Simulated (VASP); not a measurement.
# TiB4 (Pm-3m) in VASP: notebook

Runs on TiB4. Level: PBE. Tasks: single point, relaxation of cell and atoms.

Everything below comes from runs of VASP 6.6.1. Logs are shortened: lines on timing, memory, paths and dates and some standing lists are left out, and cuts for length are marked.

### 1 The cell of the first run

The structure is cubic, space group Pm-3m (No. 221). Conventional cell: a = 3.814 Å, b = 3.814 Å, c = 3.814 Å, α = 90.00°, β = 90.00°, γ = 90.00°. Within 2.5 Å of Ti (site symmetry m-3m) lie 6 B at 1.91 Å. B (site symmetry 4/mmm) has 2 Ti at 1.91 Å within 2.5 Å. B (site symmetry m-3m) has 12 B at 2.70 Å and 8 Ti at 3.30 Å within 3.6 Å.

The cell was generated, and may not be a known phase.

### 2 Single point, PBE

Contents of INCAR:

```
SYSTEM = TiB4
  ALGO = Normal
  EDIFF = 1E-6
  ENCUT = 500
  GGA = PE
  GGA_COMPAT = .False.
  ISIF = 2
  ISMEAR = 0
  LASPH = .True.
  LCHARG = .True.
  LELF = .True.
  LREAL = .False.
  LVHAR = .True.
  LWAVE = .False.
  NBANDS = 20
  NELM = 120
  PREC = Accurate
  SIGMA = 0.1
```

Contents of KPOINTS:

```
k-points
0
Gamma
  4 4 4
  0 0 0
```

Contents of POSCAR:

```
TiB4
1.0
    3.8144192200      0.0000000000      0.0000000000
    0.0000000000      3.8144192200      0.0000000000
    0.0000000000      0.0000000000      3.8144192200
Ti B
1 4
Direct
    0.0000000000      0.0000000000      0.0000000000
    0.5000000000      0.0000000000      0.0000000000
    0.0000000000      0.5000000000      0.0000000000
    0.0000000000      0.0000000000      0.5000000000
    0.5000000000      0.5000000000      0.5000000000
```

Potentials or basis: VASP PAW PBE potentials, release 64 (Ti_sv, B).

Run with:

```console
$ cat potpaw_PBE.64/Ti_sv/POTCAR potpaw_PBE.64/B/POTCAR > POTCAR
$ mpirun -np 1 vasp_std > vasp.out
```

OUTCAR:

```text
SYSTEM = TiB4
   EDIFF = 1E-6
   ENCUT = 500
   GGA = PE
   ISIF = 2
   ISMEAR = 0
   LASPH = .True.
   LREAL = .False.
   NELM = 120
   PREC = Accurate

 ion  position               nearest neighbor table
   1  0.000  0.000  0.000-   2 1.91   3 1.91   4 1.91   4 1.91   3 1.91   2 1.91
   2  0.500  0.000  0.000-   1 1.91   1 1.91
   3  0.000  0.500  0.000-   1 1.91   1 1.91
   4  0.000  0.000  0.500-   1 1.91   1 1.91
   5  0.500  0.500  0.500-

  LATTYP: Found a simple cubic cell.
 ALAT       =     3.8144192200

  Lattice vectors:

 A1 = (   3.8144192200,   0.0000000000,   0.0000000000)
 A2 = (   0.0000000000,   3.8144192200,   0.0000000000)
 A3 = (   0.0000000000,   0.0000000000,   3.8144192200)

Analysis of symmetry for initial positions (statically):
=====================================================================
 Subroutine PRICEL returns:
 Original cell was already a primitive cell.

 Routine SETGRP: Setting up the symmetry group for a
 simple cubic supercell.

 Subroutine GETGRP returns: Found 48 space group operations
 (whereof 48 operations were pure point group operations)
 out of a pool of 48 trial point group operations.

The static configuration has the point symmetry O_h .

Analysis of symmetry for dynamics (positions and initial velocities):
=====================================================================
 Subroutine PRICEL returns:
 Original cell was already a primitive cell.

 Routine SETGRP: Setting up the symmetry group for a
 simple cubic supercell.

 Subroutine GETGRP returns: Found 48 space group operations
 (whereof 48 operations were pure point group operations)
 out of a pool of 48 trial point group operations.

The dynamic configuration has the point symmetry O_h .

 Subroutine INISYM returns: Found 48 space group operations
 (whereof 48 operations are pure point group operations),
 and found     1 'primitive' translations

----------------------------------------------------------------------------------------

                                     Primitive cell

  volume of cell :      55.4990

  direct lattice vectors                    reciprocal lattice vectors
     3.814419220  0.000000000  0.000000000     0.262163109  0.000000000  0.000000000
     0.000000000  3.814419220  0.000000000     0.000000000  0.262163109  0.000000000
     0.000000000  0.000000000  3.814419220     0.000000000  0.000000000  0.262163109

  length of vectors
     3.814419220  3.814419220  3.814419220     0.262163109  0.262163109  0.262163109

  position of ions in fractional coordinates (direct lattice)
     0.000000000  0.000000000  0.000000000
     0.500000000  0.000000000  0.000000000
     0.000000000  0.500000000  0.000000000
     0.000000000  0.000000000  0.500000000
     0.500000000  0.500000000  0.500000000

  ion indices of the primitive-cell ions
   primitive index   ion index
                 1           1
                 2           2
                 3           3
                 4           4
                 5           5

----------------------------------------------------------------------------------------

 KPOINTS: k-points

Automatic generation of k-mesh.
 Grid dimensions read from file:
 generate k-points for:    4    4    4

 Generating k-lattice:

  Cartesian coordinates                     Fractional coordinates (reciprocal lattice)
     0.065540777  0.000000000  0.000000000     0.250000000  0.000000000  0.000000000
     0.000000000  0.065540777  0.000000000     0.000000000  0.250000000  0.000000000
     0.000000000  0.000000000  0.065540777     0.000000000  0.000000000  0.250000000

  Length of vectors
     0.065540777  0.065540777  0.065540777

  Shift w.r.t. Gamma in fractional coordinates (k-lattice)
     0.000000000  0.000000000  0.000000000

 Subroutine IBZKPT returns following result:
 ===========================================

 Found     10 irreducible k-points:

 Following reciprocal coordinates:
            Coordinates               Weight
  0.000000  0.000000  0.000000      1.000000
  0.250000  0.000000  0.000000      6.000000
  0.500000  0.000000  0.000000      3.000000
  0.250000  0.250000  0.000000     12.000000
  0.500000  0.250000  0.000000     12.000000
  0.500000  0.500000  0.000000      3.000000
  0.250000  0.250000  0.250000      8.000000
  0.500000  0.250000  0.250000     12.000000
  0.500000  0.500000  0.250000      6.000000
  0.500000  0.500000  0.500000      1.000000
   k-points           NKPTS =     10   k-points in BZ     NKDIM =     10   number of bands    NBANDS=     20
   number of dos      NEDOS =    301   number of ions     NIONS =      5
   total plane-waves  NPLWV =  21952
   dimension x,y,z NGX =    28 NGY =   28 NGZ =   28
   dimension x,y,z NGXF=    56 NGYF=   56 NGZF=   56
   ions per type =               1   4
   NGX,Y,Z   is equivalent  to a cutoff of  12.20, 12.20, 12.20 a.u.
   NGXF,Y,Z  is equivalent  to a cutoff of  24.41, 24.41, 24.41 a.u.
 SYSTEM =  TiB4
   PREC   = accura    normal or accurate (medium, high low for compatibility)
   ISTART =      0    job   : 0-new  1-cont  2-samecut
   ICHARG =      2    charge: 1-file 2-atom 10-const
   ISPIN  =      1    spin polarized calculation?
   LNONCOLLINEAR =      F non collinear calculations
   LSORBIT =      F    spin-orbit coupling
   LASPH  =      T    aspherical Exc in radial PAW
   ENCUT  =  500.0 eV  36.75 Ry    6.06 a.u.   6.95  6.95  6.95*2*pi/ulx,y,z
   NELM   =    120;   NELMIN=  2; NELMDL= -5     # of ELM steps
   EDIFF  = 0.1E-05   stopping-criterion for ELM
   LREAL  =      F    real-space projection
   EDIFFG = 0.1E-04   stopping-criterion for IOM
   NSW    =      0    number of steps for IOM
   IBRION =     -1    ionic relax: 0-MD 1-quasi-New 2-CG
   NFREE  =      0    steps in history (QN), initial steepest desc. (CG)
   ISIF   =      2    stress and relaxation
   ISYM   =      2    0-nonsym 1-usesym 2-fastsym
   POTIM  = 0.5000    time-step for ionic-motion
   TEBEG  =    0.0;   TEEND  =   0.0 temperature during run
   PSTRESS=    0.0 pullay stress
   NELECT =      24.0000    total number of electrons
   NUPDOWN=      -1.0000    fix difference up-down
   EMIN   =  10.00;   EMAX   =-10.00  energy-range for DOS
   EFERMI =   0.00;   METHOD = LEGACY
   ISMEAR =     0;   SIGMA  =   0.10  broadening in eV -4-tet -1-fermi 0-gaus
   EFERMI_NEDOS =   21; number of points for ismear=-14 and -15
   IALGO  =     38    algorithm
   IMIX   =      4    mixing-type and parameters
     AMIX     =   0.40;   BMIX     =  1.00
     AMIX_MAG =   1.60;   BMIX_MAG =  1.00
  volume/ion in A,a.u.               =      11.10        74.91
  Fermi-wavevector in a.u.,A,eV,Ry     =   1.237989  2.339460 20.852521  1.532617
  Thomas-Fermi vector in A             =   2.372533
   LORBIT       =      0    0 simple, 1 ext, 2 COOP (PROOUT), +10 PAW based schemes
   GGA     = PE    functional components
   LHFCALC =     F    Hartree Fock is set to
   AEXX    =    0.0000 exact exchange contribution
   IVDW    =     0    specifies the selected vdW correction
   LEPSILON=     F    determine dielectric tensor
   LRPA    =     F    only Hartree local field effects (RPA)
 non-spin polarized calculation
 Gauss-broadening in eV      SIGMA  =   0.10
  energy-cutoff  :      500.00
  volume of cell :       55.50
 maximum number of plane-waves:      1422
 NGX is ok and might be reduce to    28

 number of electron      24.0000010 magnetization

 Free energy of the ion-electron system (eV)
  ---------------------------------------------------
  ext. energy  EPLUGINS =         0.00000000
  ---------------------------------------------------
  free energy    TOTEN  =       -20.97569813 eV

  energy without entropy =      -20.94794862  energy(sigma->0) =      -20.96182337

 E-fermi :   4.6014     XC(G=0): -10.9386

 val. band max:        4.5494614586   @ k =   0.2500   0.2500   0.2500
 cond. band min:       4.6471742491   @ k =   0.5000   0.5000   0.0000
 fundamental gap:      0.0977127906
 Fermi energy:         4.6013952174

 k-point     1 :       0.0000    0.0000    0.0000
  band No.  band energies     occupation
      1     -49.8116      2.00000
      2     -26.4157      2.00000
      3     -26.4157      2.00000
      4     -26.4157      2.00000
      5      -5.7474      2.00000
      6       0.0093      2.00000
[... 12 lines left out ...]
     19       8.8471      0.00000
     20       8.8471      0.00000

 k-point     2 :       0.2500    0.0000    0.0000
  band No.  band energies     occupation
      1     -49.8122      2.00000
      2     -26.4165      2.00000
      3     -26.4131      2.00000
      4     -26.4131      2.00000
      5      -5.1493      2.00000
      6      -1.1528      2.00000
[... 12 lines left out ...]
     19       9.6564      0.00000
     20       9.6564      0.00000

 k-point     3 :       0.5000    0.0000    0.0000
  band No.  band energies     occupation
      1     -49.8129      2.00000
      2     -26.4173      2.00000
      3     -26.4104      2.00000
      4     -26.4104      2.00000
      5      -3.5614      2.00000
      6      -3.3747      2.00000
[... 12 lines left out ...]
     19       9.5803      0.00000
     20      10.0980      0.00000

 k-point     4 :       0.2500    0.2500    0.0000
  band No.  band energies     occupation
      1     -49.8128      2.00000
      2     -26.4139      2.00000
      3     -26.4132      2.00000
      4     -26.4105      2.00000
      5      -4.5669      2.00000
      6      -0.7468      2.00000
[... 107 lines left out ...]
 k-point     9 :       0.5000    0.5000    0.2500
  band No.  band energies     occupation
      1     -49.8147      2.00000
      2     -26.4077      2.00000
      3     -26.4077      2.00000
      4     -26.4049      2.00000
      5      -1.5014      2.00000
      6      -0.7387      2.00000
[... 12 lines left out ...]
     19      10.5430      0.00000
     20      11.2761      0.00000

 k-point    10 :       0.5000    0.5000    0.5000
  band No.  band energies     occupation
      1     -49.8152      2.00000
      2     -26.4046      2.00000
      3     -26.4046      2.00000
      4     -26.4046      2.00000
      5      -0.1060      2.00000
      6      -0.1060      2.00000
[... 12 lines left out ...]
     19      11.3565      0.00000
     20      11.3565      0.00000

------------------------ aborting loop because EDIFF is reached ----------------------------------------

  FORCE on cell =-STRESS in cart. coord.  units (eV):
  Direction    XX          YY          ZZ          XY          YZ          ZX
  --------------------------------------------------------------------------------------
  -------------------------------------------------------------------------------------
  Total        7.5003602      7.5003602      7.5003602     -0.0000000     -0.0000000      0.0000000
  in kB      216.5246956    216.5246956    216.5246956     -0.0000000     -0.0000000      0.0000000
  external PRESSURE =     216.5246956 kB  Pullay stress =       0.0000000 kB

 VOLUME and BASIS-vectors are now :
 -----------------------------------------------------------------------------
  energy-cutoff  :      500.00
  volume of cell :       55.50
      direct lattice vectors                 reciprocal lattice vectors
     3.814419220  0.000000000  0.000000000     0.262163109  0.000000000  0.000000000
     0.000000000  3.814419220  0.000000000     0.000000000  0.262163109  0.000000000
     0.000000000  0.000000000  3.814419220     0.000000000  0.000000000  0.262163109

 POSITION                                       TOTAL-FORCE (eV/Angst)
 -----------------------------------------------------------------------------------
      0.00000      0.00000      0.00000         0.000000      0.000000      0.000000
      1.90721      0.00000      0.00000         0.000000      0.000000      0.000000
      0.00000      1.90721      0.00000         0.000000      0.000000      0.000000
      0.00000      0.00000      1.90721         0.000000      0.000000      0.000000
      1.90721      1.90721      1.90721         0.000000      0.000000      0.000000
 -----------------------------------------------------------------------------------
    total drift:                               -0.000000     -0.000000     -0.000000

  FREE ENERGIE OF THE ION-ELECTRON SYSTEM (eV)
  ---------------------------------------------------
  free  energy   TOTEN  =       -20.9756981277 eV

  energy  without entropy=      -20.9479486153  energy(sigma->0) =      -20.96182337
```

Wall time 20 s (1 thread of Intel Xeon (Emerald Rapids), shared host); peak memory 0.15 GiB.

What came out:

| Quantity | Value |
| --- | --- |
| Free energy | -20.9757 eV |
| Pressure | 21.7 GPa |
| Band gap on the k mesh | zero (bands 12 and 13 overlap by 3.85 eV) |

Levels at points of the mesh, in eV from the Fermi level:
```csv
k point,band 9,band 10,band 11,band 12,band 13,band 14,band 15,band 16
"(0.00, 0.00, 0.00)",-1.98,-1.98,-1.30,2.29,2.29,2.29,3.59,3.59
"(0.50, 0.00, 0.00)",-1.71,-1.71,-0.71,0.48,0.48,1.62,2.42,3.28
"(0.50, 0.50, 0.00)",-1.84,-1.59,-0.73,-0.73,0.05,1.75,1.81,1.81
"(0.50, 0.50, 0.50)",-3.71,-3.71,-3.71,-2.48,-1.54,-1.54,3.84,3.84
```

Caveat: the k points lie up to 0.41 Å⁻¹ apart, too coarse for converged energies and pressures of a metal.

[end of part 1 of 2]

The gap in the log of VASP goes by the Fermi energy; the results here count the filled bands.